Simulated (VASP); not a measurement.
# In2GaP3 (P3m1) in VASP: single point with PBE0

Aim: the single point of In2GaP3 with PBE0.

Everything below comes from runs of VASP 6.6.1. Logs are shortened: lines on timing, memory, paths and dates and some standing lists are left out, and cuts for length are marked.

**1. The cell of the first run**

Symmetry: P3m1, No. 156, trigonal system. The conventional cell has a = 4.071 Å, b = 4.071 Å, c = 10.000 Å, α = 90.00°, β = 90.00°, γ = 120.00°. Within 3.1 Å of Ga (site symmetry 3m) lie 4 P at 2.36 to 2.46 Å. Within 3.3 Å of In (site symmetry 3m) lie 4 P at 2.52 to 2.56 Å. Within 3.3 Å of In (site symmetry 3m) lie 4 P at 2.52 to 2.54 Å. P (site symmetry 3m) has 3 Ga at 2.46 Å and 1 In at 2.56 Å within 3.2 Å. P (site symmetry 3m) has 4 In at 2.52 to 2.54 Å within 3.3 Å. Within 3.1 Å of P (site symmetry 3m) lie 1 Ga at 2.36 Å and 3 In at 2.52 Å.

**2. Single point, PBE0**

The input, POSCAR:

```
In2GaP3
1.0
    4.0705851211      0.0000000000      0.0000000000
   -2.0352925605      3.5252301231      0.0000000000
    0.0000000000      0.0000000000      9.9997414922
Ga In P
1 2 3
Direct
    0.0000000000      0.0000000000      0.0009124447
    0.6666666667      0.3333333333      0.6736664668
    0.3333333333      0.6666666667      0.3274886933
    0.6666666667      0.3333333333      0.9295554605
    0.3333333333      0.6666666667      0.5818573287
    0.0000000000      0.0000000000      0.2365196061
```

The input, INCAR.step1:

```
SYSTEM = In2GaP3
PREC = Accurate ; ENCUT = 520
EDIFF = 1E-5 ; ISMEAR = 0
SIGMA = 0.01 ; LREAL = .FALSE.
LASPH = .TRUE. ; NELM = 80
ALGO = Normal ; ISIF = 2
LWAVE = .TRUE. ; LCHARG = .FALSE.
NBANDS = 36 ; GGA = PE
KPAR = 4
```

The input, INCAR.step2:

```
SYSTEM = In2GaP3
PREC = Accurate ; ENCUT = 520
EDIFF = 1E-7 ; ISMEAR = 0
SIGMA = 0.01 ; LREAL = .FALSE.
LASPH = .TRUE. ; NELM = 80
ALGO = Normal ; ISIF = 2
LWAVE = .FALSE. ; LCHARG = .FALSE.
GGA = PE ; LHFCALC = .TRUE.
AEXX = 0.25 ; PRECFOCK = Fast
NBANDS = 36 ; ISTART = 1
KPAR = 4
```

The input, KPOINTS:

```
regular mesh
0
G
  6 6 2
  0 0 0
```

Potentials or basis: VASP PAW PBE potentials, release 64 (Ga_d, In_d, P).

The run is started by

```
$ cat potpaw_PBE.64/Ga_d/POTCAR potpaw_PBE.64/In_d/POTCAR potpaw_PBE.64/P/POTCAR > POTCAR
$ cp INCAR.step1 INCAR
$ mpirun -np 4 vasp_std > vasp.out
$ cp INCAR.step2 INCAR
$ mpirun -np 4 vasp_std > vasp.out
```

OUTCAR:

```text
SYSTEM = In2GaP3
   PREC = Accurate
   ENCUT = 520
   EDIFF = 1E-7
   ISMEAR = 0
   LREAL = .FALSE.
   LASPH = .TRUE.
   NELM = 80
   ISIF = 2
   GGA = PE
   LHFCALC = .TRUE.
   AEXX = 0.25
   PRECFOCK = Fast
   ISTART = 1

 ion  position               nearest neighbor table
   1  0.000  0.000  0.001-   6 2.36   4 2.46   4 2.46   4 2.46
   2  0.667  0.333  0.674-   5 2.52   5 2.52   5 2.52   4 2.56
   3  0.333  0.667  0.327-   6 2.52   6 2.52   6 2.52   5 2.54
   4  0.667  0.333  0.930-   1 2.46   1 2.46   1 2.46   2 2.56
   5  0.333  0.667  0.582-   2 2.52   2 2.52   2 2.52   3 2.54
   6  0.000  0.000  0.237-   1 2.36   3 2.52   3 2.52   3 2.52

  LATTYP: Found a hexagonal cell.
 ALAT       =     4.0705851211
 C/A-ratio  =     2.4565857720

  Lattice vectors:

 A1 = (   4.0705851211,   0.0000000000,   0.0000000000)
 A2 = (  -2.0352925605,   3.5252301231,   0.0000000000)
 A3 = (   0.0000000000,   0.0000000000,   9.9997414922)

Analysis of symmetry for initial positions (statically):
=====================================================================
 Subroutine PRICEL returns:
 Original cell was already a primitive cell.

 Routine SETGRP: Setting up the symmetry group for a
 hexagonal supercell.

 Subroutine GETGRP returns: Found  6 space group operations
 (whereof  6 operations were pure point group operations)
 out of a pool of 24 trial point group operations.

The static configuration has the point symmetry C_3v.

Analysis of symmetry for dynamics (positions and initial velocities):
=====================================================================
 Subroutine PRICEL returns:
 Original cell was already a primitive cell.

 Routine SETGRP: Setting up the symmetry group for a
 hexagonal supercell.

 Subroutine GETGRP returns: Found  6 space group operations
 (whereof  6 operations were pure point group operations)
 out of a pool of 24 trial point group operations.

The dynamic configuration has the point symmetry C_3v.

 Subroutine INISYM returns: Found  6 space group operations
 (whereof  6 operations are pure point group operations),
 and found     1 'primitive' translations

----------------------------------------------------------------------------------------

                                     Primitive cell

  volume of cell :     143.4938

  direct lattice vectors                    reciprocal lattice vectors
     4.070585121  0.000000000  0.000000000     0.245664928  0.141834712  0.000000000
    -2.035292560  3.525230123  0.000000000     0.000000000  0.283669424  0.000000000
     0.000000000  0.000000000  9.999741492     0.000000000  0.000000000  0.100002585

  length of vectors
     4.070585121  4.070585121  9.999741492     0.283669424  0.283669424  0.100002585

  position of ions in fractional coordinates (direct lattice)
     0.000000000  0.000000000  0.000912445
     0.666666667  0.333333333  0.673666467
     0.333333333  0.666666667  0.327488693
     0.666666667  0.333333333  0.929555460
     0.333333333  0.666666667  0.581857329
     0.000000000  0.000000000  0.236519606

  ion indices of the primitive-cell ions
   primitive index   ion index
                 1           1
                 2           2
                 3           3
                 4           4
                 5           5
                 6           6

----------------------------------------------------------------------------------------

 KPOINTS: regular mesh

Automatic generation of k-mesh.
 Grid dimensions read from file:
 generate k-points for:    6    6    2

 Generating k-lattice:

  Cartesian coordinates                     Fractional coordinates (reciprocal lattice)
     0.040944155  0.023639119  0.000000000     0.166666667  0.000000000  0.000000000
     0.000000000  0.047278237  0.000000000     0.000000000  0.166666667  0.000000000
     0.000000000  0.000000000  0.050001293     0.000000000  0.000000000  0.500000000

  Length of vectors
     0.047278237  0.047278237  0.050001293

  Shift w.r.t. Gamma in fractional coordinates (k-lattice)
     0.000000000  0.000000000  0.000000000

 Subroutine IBZKPT returns following result:
 ===========================================

 Found     14 irreducible k-points:

 Following reciprocal coordinates:
            Coordinates               Weight
  0.000000  0.000000  0.000000      1.000000
  0.166667  0.000000  0.000000      6.000000
  0.333333  0.000000  0.000000      6.000000
  0.500000 -0.000000  0.000000      3.000000
  0.166667  0.166667  0.000000      6.000000
  0.333333  0.166667  0.000000     12.000000
  0.333333  0.333333  0.000000      2.000000
  0.000000  0.000000  0.500000      1.000000
  0.166667  0.000000  0.500000      6.000000
  0.333333  0.000000  0.500000      6.000000
  0.500000 -0.000000  0.500000      3.000000
  0.166667  0.166667  0.500000      6.000000
  0.333333  0.166667  0.500000     12.000000
  0.333333  0.333333  0.500000      2.000000
   k-points           NKPTS =     14   k-points in BZ     NKDIM =     72   number of bands    NBANDS=     36
   number of dos      NEDOS =    301   number of ions     NIONS =      6
   total plane-waves  NPLWV =  72000
   dimension x,y,z NGX =    30 NGY =   30 NGZ =   80
   dimension x,y,z NGXF=    60 NGYF=   60 NGZF=  160
   ions per type =               1   2   3
   NGX,Y,Z   is equivalent  to a cutoff of  12.25, 12.25, 13.30 a.u.
   NGXF,Y,Z  is equivalent  to a cutoff of  24.50, 24.50, 26.60 a.u.
 SYSTEM =  In2GaP3
   PREC   = accura    normal or accurate (medium, high low for compatibility)
   ISTART =      1    job   : 0-new  1-cont  2-samecut
   ICHARG =      0    charge: 1-file 2-atom 10-const
   ISPIN  =      1    spin polarized calculation?
   LNONCOLLINEAR =      F non collinear calculations
   LSORBIT =      F    spin-orbit coupling
   LASPH  =      T    aspherical Exc in radial PAW
   ENCUT  =  520.0 eV  38.22 Ry    6.18 a.u.   7.57  7.57 18.59*2*pi/ulx,y,z
   NELM   =     80;   NELMIN=  2; NELMDL=  0     # of ELM steps
   EDIFF  = 0.1E-06   stopping-criterion for ELM
   LREAL  =      F    real-space projection
   EDIFFG = 0.1E-05   stopping-criterion for IOM
   NSW    =      0    number of steps for IOM
   IBRION =     -1    ionic relax: 0-MD 1-quasi-New 2-CG
   NFREE  =      0    steps in history (QN), initial steepest desc. (CG)
   ISIF   =      2    stress and relaxation
   ISYM   =      3    0-nonsym 1-usesym 2-fastsym
   POTIM  = 0.5000    time-step for ionic-motion
   TEBEG  =    0.0;   TEEND  =   0.0 temperature during run
   PSTRESS=    0.0 pullay stress
   NELECT =      54.0000    total number of electrons
   NUPDOWN=      -1.0000    fix difference up-down
   EMIN   =  10.00;   EMAX   =-10.00  energy-range for DOS
   EFERMI =   0.00;   METHOD = LEGACY
   ISMEAR =     0;   SIGMA  =   0.01  broadening in eV -4-tet -1-fermi 0-gaus
   EFERMI_NEDOS =   21; number of points for ismear=-14 and -15
   IALGO  =     38    algorithm
   IMIX   =      1    mixing-type and parameters
     AMIX     =   0.40;   BMIX     =  1.00
     AMIX_MAG =   1.60;   BMIX_MAG =  1.00
  volume/ion in A,a.u.               =      23.92       161.39
  Fermi-wavevector in a.u.,A,eV,Ry     =   1.181939  2.233541 19.007063  1.396980
  Thomas-Fermi vector in A             =   2.318203
   LORBIT       =      0    0 simple, 1 ext, 2 COOP (PROOUT), +10 PAW based schemes
   GGA     = PE    functional components
   LHFCALC =     T    Hartree Fock is set to
   PRECFOCK=fast      Normal, Fast or Accurate (Low or Medium for compatibility)
   ENCUT4O =  -1.0   cutoff for four orbital integrals eV
   NKREDX  =     1    reduce k-point grid by
   NKREDY  =     1    reduce k-point grid by
   NKREDZ  =     1    reduce k-point grid by
   AEXX    =    0.2500 exact exchange contribution
   HFSCREEN=    0.0000 screening length (either q_TF or 0.3 A-1)
   HFSCREENC=   0.0000 screening length for correlation (either q_TF or 0.3 A-1)
   ENCUTFOCK=  -1.0 apply spherical cutoff to Coloumb kernel
   IVDW    =     0    specifies the selected vdW correction
   LEPSILON=     F    determine dielectric tensor
   LRPA    =     F    only Hartree local field effects (RPA)
 non-spin polarized calculation
 Gauss-broadening in eV      SIGMA  =   0.01
  energy-cutoff  :      520.00
  volume of cell :      143.49
 maximum number of plane-waves:      3886
  NGX = 18; NGY = 18; NGZ = 48

 number of electron      54.0000004 magnetization

 Free energy of the ion-electron system (eV)
  ---------------------------------------------------
  ext. energy  EPLUGINS =         0.00000000
  ---------------------------------------------------
  free energy    TOTEN  =       -33.27812399 eV

  energy without entropy =      -33.27812399  energy(sigma->0) =      -33.27812399

 E-fermi :   4.2870     XC(G=0):  -7.4216

 val. band max:        4.1782203816   @ k =   0.0000   0.0000   0.0000
 cond. band min:       6.1533021990   @ k =   0.0000   0.0000   0.0000
 fundamental gap:      1.9750818173
 Fermi energy:         4.2869907791

 k-point     1 :       0.0000    0.0000    0.0000
  band No.  band energies     occupation
      1     -13.1885      2.00000
      2     -13.1364      2.00000
      3     -13.1364      2.00000
      4     -13.0758      2.00000
      5     -13.0758      2.00000
      6     -11.8786      2.00000
[... 28 lines left out ...]
     35      10.4060      0.00000
     36      10.8320      0.00000

 k-point     2 :       0.1667    0.0000    0.0000
  band No.  band energies     occupation
      1     -13.1857      2.00000
      2     -13.1420      2.00000
      3     -13.1311      2.00000
      4     -13.0782      2.00000
      5     -13.0752      2.00000
      6     -11.8971      2.00000
[... 28 lines left out ...]
     35      10.5643      0.00000
     36      11.0175      0.00000
[... 427 lines left out ...]
     35      11.4330      0.00000
     36      11.9296      0.00000

 k-point    14 :       0.3333    0.3333    0.5000
  band No.  band energies     occupation
      1     -13.1709      2.00000
      2     -13.1621      2.00000
      3     -13.1197      2.00000
      4     -13.0794      2.00000
      5     -13.0773      2.00000
      6     -11.9442      2.00000
[... 28 lines left out ...]
     35      11.7118      0.00000
     36      11.9971      0.00000

------------------------ aborting loop because EDIFF is reached ----------------------------------------

  FORCE on cell =-STRESS in cart. coord.  units (eV):
  Direction    XX          YY          ZZ          XY          YZ          ZX
  --------------------------------------------------------------------------------------
  -------------------------------------------------------------------------------------
  Total       -0.3522783     -0.3522783     -0.3494495     -0.0000000      0.0000000      0.0000000
  in kB       -3.9333569     -3.9333569     -3.9017722     -0.0000000      0.0000000      0.0000000
  external PRESSURE =      -3.9228286 kB  Pullay stress =       0.0000000 kB

 VOLUME and BASIS-vectors are now :
 -----------------------------------------------------------------------------
  energy-cutoff  :      520.00
  volume of cell :      143.49
      direct lattice vectors                 reciprocal lattice vectors
     4.070585121  0.000000000  0.000000000     0.245664928  0.141834712  0.000000000
    -2.035292560  3.525230123  0.000000000     0.000000000  0.283669424  0.000000000
     0.000000000  0.000000000  9.999741492     0.000000000  0.000000000  0.100002585

 POSITION                                       TOTAL-FORCE (eV/Angst)
 -----------------------------------------------------------------------------------
      0.00000      0.00000      0.00912        -0.000000      0.000000     -0.014630
      2.03529      1.17508      6.73649         0.000000      0.000000     -0.003641
     -0.00000      2.35015      3.27480        -0.000000      0.000000     -0.011306
      2.03529      1.17508      9.29531         0.000000      0.000000     -0.053097
     -0.00000      2.35015      5.81842         0.000000      0.000000      0.012642
      0.00000      0.00000      2.36513        -0.000000     -0.000000      0.070031
 -----------------------------------------------------------------------------------
    total drift:                               -0.000000      0.000009     -0.000631

  FREE ENERGIE OF THE ION-ELECTRON SYSTEM (eV)
  ---------------------------------------------------
  free  energy   TOTEN  =       -33.2781239929 eV

  energy  without entropy=      -33.2781239929  energy(sigma->0) =      -33.27812399
```

Wall time 22 min (4 MPI ranks of Intel Xeon 6975P-C (Granite Rapids), shared host); peak memory 0.33 GiB.

Results:

- Free energy: -33.2781 eV
- Pressure: -0.4 GPa
- Largest force: 0.070 eV/Å
- Band gap on the k mesh: 1.98 eV

Forces on the atoms (eV/Å):
```
Ga   0.000  0.000 -0.015
In   0.000  0.000 -0.004
In   0.000  0.000 -0.011
P    0.000  0.000 -0.053
P    0.000  0.000  0.013
P    0.000  0.000  0.070
```

Levels at points of the mesh, in eV from the valence-band top:
```tsv
k point	band 25	band 26	band 27	band 28	band 29	band 30
(0.00, 0.00, 0.00)	-0.16	0.00	0.00	1.98	2.86	3.50
(0.50, 0.00, 0.00)	-2.47	-1.70	-1.50	2.89	3.28	3.99
(0.00, 0.00, 0.50)	-0.46	-0.24	-0.24	2.35	3.44	3.65
(0.50, 0.00, 0.50)	-2.19	-1.21	-1.11	2.72	3.30	3.76
```

Caveat: the PAW data sets were made with another functional, which shifts forces and pressure a little; spin-orbit coupling is left out, which moves the levels of the heavy elements.
